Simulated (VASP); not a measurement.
# BaTe in VASP: further runs, part 3 of 3

VASP 6.6.1. Earlier steps stand in the parts before.

### Step 5. Electric field gradients, PBE (atom 2 (Te) moved by [0.12, 0.0, 0.0] A)

The input, INCAR:

```
PREC = Accurate
ENCUT = 520
EDIFF = 1E-8
ISMEAR = -1
SIGMA = 0.05
LREAL = F
LASPH = T
NELM = 80
ALGO = Normal
ISIF = 2
LWAVE = F
LCHARG = F
GGA = PE
LEFG = T
NBANDS = 15
```

The input, KPOINTS:

```
Automatic mesh
0
Gamma
  10 10 10
```

The input, POSCAR:

```
BaTe
1.0
    0.0000000000      3.4100000000      3.4100000000
    3.4100000000      0.0000000000      3.4100000000
    3.4100000000      3.4100000000      0.0000000000
Ba Te
1 1
Direct
    0.0000000000      0.0000000000      0.0000000000
    0.4824046921      0.5175953079      0.5175953079
```

Potentials or basis: VASP PAW PBE potentials, release 64 (Ba_sv, Te).

Run with:

```bash
> cat potpaw_PBE.64/Ba_sv/POTCAR potpaw_PBE.64/Te/POTCAR > POTCAR
> mpirun -np 1 vasp_std > vasp.out
```

OUTCAR:

```text
PREC = Accurate
   ENCUT = 520
   EDIFF = 1E-8
   ISMEAR = -1
   LREAL = F
   LASPH = T
   NELM = 80
   ISIF = 2
   GGA = PE

 ion  position               nearest neighbor table
   1  0.000  0.000  0.000-   2 3.29   2 3.41   2 3.41   2 3.41   2 3.41   2 3.53
   2  0.482  0.518  0.518-   1 3.29   1 3.41   1 3.41   1 3.41   1 3.41   1 3.53

  LATTYP: Found a face centered cubic cell.
 ALAT       =     6.8200000000

  Lattice vectors:

 A1 = (   0.0000000000,   3.4100000000,   3.4100000000)
 A2 = (   3.4100000000,   0.0000000000,   3.4100000000)
 A3 = (   3.4100000000,   3.4100000000,   0.0000000000)

Analysis of symmetry for initial positions (statically):
=====================================================================
 Subroutine PRICEL returns:
 Original cell was already a primitive cell.

 Routine SETGRP: Setting up the symmetry group for a
 face centered cubic supercell.

 Subroutine GETGRP returns: Found  8 space group operations
 (whereof  8 operations were pure point group operations)
 out of a pool of 48 trial point group operations.

The static configuration has the point symmetry C_4v.

Analysis of symmetry for dynamics (positions and initial velocities):
=====================================================================
 Subroutine PRICEL returns:
 Original cell was already a primitive cell.

 Routine SETGRP: Setting up the symmetry group for a
 face centered cubic supercell.

 Subroutine GETGRP returns: Found  8 space group operations
 (whereof  8 operations were pure point group operations)
 out of a pool of 48 trial point group operations.

The dynamic configuration has the point symmetry C_4v.

[... 573 lines left out ...]
      6       1.8716      2.00000
      7       2.2634      2.00000
      8       2.5832      2.00000
      9       5.7024      0.00000
     10       5.8656      0.00000
     11       6.2210      0.00000
     12       6.5103      0.00000
     13       7.4770      0.00000
     14       7.4899      0.00000
     15      10.6417      0.00000

 [... further k-points ...]

------------------------ aborting loop because EDIFF is reached ----------------------------------------

  FORCE on cell =-STRESS in cart. coord.  units (eV):
  Direction    XX          YY          ZZ          XY          YZ          ZX
  --------------------------------------------------------------------------------------
  -------------------------------------------------------------------------------------
  Total        2.3862612      2.0570983      2.0570983      0.0000000      0.0000000     -0.0000000
  in kB       48.2098110     41.5597077     41.5597077      0.0000000      0.0000000     -0.0000000
  external PRESSURE =      43.7764088 kB  Pullay stress =       0.0000000 kB

 VOLUME and BASIS-vectors are now :
 -----------------------------------------------------------------------------
  energy-cutoff  :      520.00
  volume of cell :       79.30
      direct lattice vectors                 reciprocal lattice vectors
     0.000000000  3.410000000  3.410000000    -0.146627566  0.146627566  0.146627566
     3.410000000  0.000000000  3.410000000     0.146627566 -0.146627566  0.146627566
     3.410000000  3.410000000  0.000000000     0.146627566  0.146627566 -0.146627566

 POSITION                                       TOTAL-FORCE (eV/Angst)
 -----------------------------------------------------------------------------------
      0.00000      0.00000      0.00000         0.383709      0.000000      0.000000
      3.53000      3.41000      3.41000        -0.383709      0.000000      0.000000
 -----------------------------------------------------------------------------------
    total drift:                                0.000003     -0.000000     -0.000000

  FREE ENERGIE OF THE ION-ELECTRON SYSTEM (eV)
  ---------------------------------------------------
  free  energy   TOTEN  =        -8.4903521453 eV

  energy  without entropy=       -8.4903521313  energy(sigma->0) =       -8.49035214

 Electric field gradients (V/A^2)
---------------------------------------------------------------------
 ion       V_xx      V_yy      V_zz      V_xy      V_xz      V_yz
---------------------------------------------------------------------
   1      -3.796     1.898     1.898    -0.000    -0.000    -0.000
   2      -6.662     3.331     3.331     0.000     0.000     0.000
---------------------------------------------------------------------

 Electric field gradients after diagonalization (V/A^2)
 (convention: |V_zz| > |V_xx| > |V_yy|)
----------------------------------------------------------------------
 ion       V_xx      V_yy      V_zz     asymmetry (V_yy - V_xx)/ V_zz
----------------------------------------------------------------------
   1       1.898     1.898    -3.796       0.000
   2       3.331     3.331    -6.662       0.000
----------------------------------------------------------------------

           NMR quadrupolar parameters

 Cq : quadrupolar parameter    Cq=e*Q*V_zz/h
 eta: asymmetry parameters     (V_yy - V_xx)/ V_zz
 Q  : nuclear electric quadrupole moment in mb (millibarn)
----------------------------------------------------------------------
 ion       Cq(MHz)       eta       Q (mb)
----------------------------------------------------------------------
   1      -0.009       0.000       1.000
   2      -0.016       0.000       1.000
----------------------------------------------------------------------
```

stdout:

```text
POSCAR found type information on POSCAR BaTe
 POSCAR found :  2 types and       2 ions
 scaLAPACK will be used
 LDA part: xc-table for (Slater+PW92), standard interpolation
 POSCAR, INCAR and KPOINTS ok, starting setup
 FFT: planning ... GRIDC
 FFT: planning ... GRID_SOFT
 FFT: planning ... GRID
 WAVECAR not read
 entering main loop
ion   1

ion   2
```

Run time: 63 s. Hardware: 1 thread of AMD EPYC 9R45 (Zen 5), shared host; peak memory 0.26 GiB.

Results:

| Property | Result |
| --- | --- |
| Free energy | -8.4904 eV |
| Pressure | 4.4 GPa |
| Largest force | 0.384 eV/Å |
| Band gap on the k mesh | 1.35 eV (least direct gap 1.71 eV) |
| Largest electric field gradient by atom | Ba -3.8; Te -6.7 V/Å² |

Forces in eV/Å, atoms in the order of the input:
```
Ba   0.384  0.000  0.000
Te  -0.384  0.000  0.000
```

Stress tensor (GPa, compression positive):
```
4.82 0.00 0.00
0.00 4.16 0.00
0.00 0.00 4.16
```

Electric field gradients, principal values (V/Å²):
| atom | least | middle | greatest (by size) |
| --- | --- | --- | --- |
| 1 Ba | 1.898 | 1.898 | -3.796 |
| 2 Te | 3.331 | 3.331 | -6.662 |

Caveat: the cell differs from its parent crystal (atom 2 (Te) moved by [0.12, 0.0, 0.0] A); the cell stands under pressure; without QUAD_EFG the Cq values of the log hold for a quadrupole moment of 1 mb, not for the nuclei; spin-orbit coupling is left out, which moves the levels of the heavy elements.

### Step 6. Electric field gradients, PBE

The input, INCAR:

```
ALGO     = Normal         # electronic algorithm
EDIFF    = 1E-8           # SCF threshold, eV
ENCUT    = 520            # plane-wave cutoff, eV
GGA      = PE             # functional
ISIF     = 2              # what is computed and relaxed
ISMEAR   = -1             # smearing method
LASPH    = True           # aspherical terms in the spheres
LCHARG   = False          # write CHGCAR
LEFG     = True         
LREAL    = False          # projectors in reciprocal space
LWAVE    = False          # write WAVECAR
NBANDS   = 15             # bands
NELM     = 100            # most SCF steps
PREC     = Accurate       # precision mode
SIGMA    = 0.05           # smearing width, eV
```

The input, KPOINTS:

```
k-points
0
Gamma
  14 14 14
```

POSCAR: that of step 5 with these lines changed.

```diff
@@ -9,2 +9,2 @@
     0.0000000000      0.0000000000      0.0000000000
-    0.4824046921      0.5175953079      0.5175953079
+    0.5000000000      0.5000000000      0.5000000000
```

Potentials or basis: VASP PAW PBE potentials, release 64 (Ba_sv, Te).

Run with:

```bash
> cat potpaw_PBE.64/Ba_sv/POTCAR potpaw_PBE.64/Te/POTCAR > POTCAR
> mpirun -np 1 vasp_std > vasp.out
```

OUTCAR:

```text
EDIFF = 1E-8
   ENCUT = 520
   GGA = PE
   ISIF = 2
   ISMEAR = -1
   LASPH = True
   LREAL = False
   NELM = 100
   PREC = Accurate

 ion  position               nearest neighbor table
   1  0.000  0.000  0.000-   2 3.41   2 3.41   2 3.41   2 3.41   2 3.41   2 3.41
   2  0.500  0.500  0.500-   1 3.41   1 3.41   1 3.41   1 3.41   1 3.41   1 3.41

  LATTYP: Found a face centered cubic cell.
 ALAT       =     6.8200000000

  Lattice vectors:

 A1 = (   0.0000000000,   3.4100000000,   3.4100000000)
 A2 = (   3.4100000000,   0.0000000000,   3.4100000000)
 A3 = (   3.4100000000,   3.4100000000,   0.0000000000)

Analysis of symmetry for initial positions (statically):
[... 641 lines left out ...]
  free  energy   TOTEN  =        -8.5129103169 eV

  energy  without entropy=       -8.5129102995  energy(sigma->0) =       -8.51291031

 Electric field gradients (V/A^2)
---------------------------------------------------------------------
 ion       V_xx      V_yy      V_zz      V_xy      V_xz      V_yz
---------------------------------------------------------------------
   1       0.000     0.000     0.000    -0.000    -0.000    -0.000
   2      -0.000    -0.000    -0.000     0.000     0.000     0.000
---------------------------------------------------------------------

 Electric field gradients after diagonalization (V/A^2)
 (convention: |V_zz| > |V_xx| > |V_yy|)
----------------------------------------------------------------------
 ion       V_xx      V_yy      V_zz     asymmetry (V_yy - V_xx)/ V_zz
----------------------------------------------------------------------
   1       0.000     0.000    -0.000       0.000
   2      -0.000    -0.000     0.000       0.000
----------------------------------------------------------------------

           NMR quadrupolar parameters

 Cq : quadrupolar parameter    Cq=e*Q*V_zz/h
 eta: asymmetry parameters     (V_yy - V_xx)/ V_zz
 Q  : nuclear electric quadrupole moment in mb (millibarn)
----------------------------------------------------------------------
 ion       Cq(MHz)       eta       Q (mb)
----------------------------------------------------------------------
   1      -0.000       0.000       1.000
   2       0.000       0.000       1.000
----------------------------------------------------------------------
```

OSZICAR:

```text
N       E                     dE             d eps       ncg     rms          rms(c)
DAV:   1     0.840687300870E+02    0.84069E+02   -0.64142E+03  3120   0.901E+02
DAV:   2    -0.360144141254E+01   -0.87670E+02   -0.80317E+02  4213   0.159E+02
DAV:   3    -0.849022632425E+01   -0.48888E+01   -0.48571E+01  4234   0.400E+01
DAV:   4    -0.859820014985E+01   -0.10797E+00   -0.10795E+00  4065   0.602E+00
DAV:   5    -0.860056458571E+01   -0.23644E-02   -0.23644E-02  4433   0.718E-01    0.417E+00
DAV:   6    -0.850675299549E+01    0.93812E-01   -0.10419E-01  3708   0.168E+00    0.274E+00
DAV:   7    -0.850818016428E+01   -0.14272E-02   -0.98604E-02  3911   0.183E+00    0.793E-01
DAV:   8    -0.851231501325E+01   -0.41348E-02   -0.11798E-02  3470   0.723E-01    0.207E-01
DAV:   9    -0.851271447405E+01   -0.39946E-03   -0.54441E-04  4226   0.168E-01    0.552E-02
DAV:  10    -0.851288702929E+01   -0.17256E-03   -0.16686E-04  3736   0.908E-02    0.183E-02
DAV:  11    -0.851291181224E+01   -0.24783E-04   -0.50966E-05  4051   0.423E-02    0.195E-02
DAV:  12    -0.851290987418E+01    0.19381E-05   -0.82018E-06  3890   0.178E-02    0.811E-03
DAV:  13    -0.851291013011E+01   -0.25593E-06   -0.42557E-07  3876   0.413E-03    0.233E-03
DAV:  14    -0.851291017385E+01   -0.43749E-07   -0.18089E-08  4098   0.797E-04    0.194E-03
DAV:  15    -0.851291034625E+01   -0.17240E-06   -0.19437E-08  3729   0.746E-04    0.419E-04
DAV:  16    -0.851291033270E+01    0.13550E-07   -0.15968E-09  2197   0.238E-04    0.277E-04
DAV:  17    -0.851291032059E+01    0.12114E-07   -0.19539E-10  2190   0.973E-05    0.107E-04
DAV:  18    -0.851291031691E+01    0.36816E-08   -0.26388E-10  1973   0.832E-05
   1 F= -.85129103E+01 E0= -.85129103E+01  d E =-.174082E-07
```

stdout:

```text
POSCAR found type information on POSCAR BaTe
 POSCAR found :  2 types and       2 ions
 scaLAPACK will be used
 LDA part: xc-table for (Slater+PW92), standard interpolation
 POSCAR, INCAR and KPOINTS ok, starting setup
 FFT: planning ... GRIDC
 FFT: planning ... GRID_SOFT
 FFT: planning ... GRID
 WAVECAR not read
 entering main loop
ion   1

ion   2
```

Wall time 62 s (1 thread of AMD EPYC 9R45 (Zen 5), shared host); peak memory 0.27 GiB.

What came out:

* Free energy: -8.5129 eV
* Pressure: 4.2 GPa
* Band gap on the k mesh: 1.33 eV (least direct gap 1.71 eV)
* Largest electric field gradient by atom: under 0.05 V/Å² on every atom

Caveat: the cell stands under pressure; spin-orbit coupling is left out, which moves the levels of the heavy elements.

### Step 7. The runs side by side

```csv
cell,k mesh,gap on the mesh (eV),pressure (GPa)
"as given, atomic positions A",3 × 3 × 3,1.57,4.6
"as given, atomic positions A",5 × 5 × 5,1.43,4.3
"as given, atomic positions A",8 × 8 × 8,1.33,4.2
"as given, atomic positions B",10 × 10 × 10,1.35,4.4
"as given, atomic positions A",14 × 14 × 14,1.33,4.2
```

Alike in all rows: task electric field gradients; level PBE; potentials or basis VASP PAW PBE potentials, release 64 (Ba_sv, Te); no spin polarisation; cutoff (eV) 520; smearing fermi-dirac 0.05 eV.

Caveats: some runs use coarse meshes; spin-orbit coupling is left out, which moves the levels of the heavy elements; the cell stands under pressure (at least some runs); an odd mesh through Γ misses points on the zone boundary, where band edges can lie (at least some runs).

Absolute energies hang on the potentials; compare differences alone.
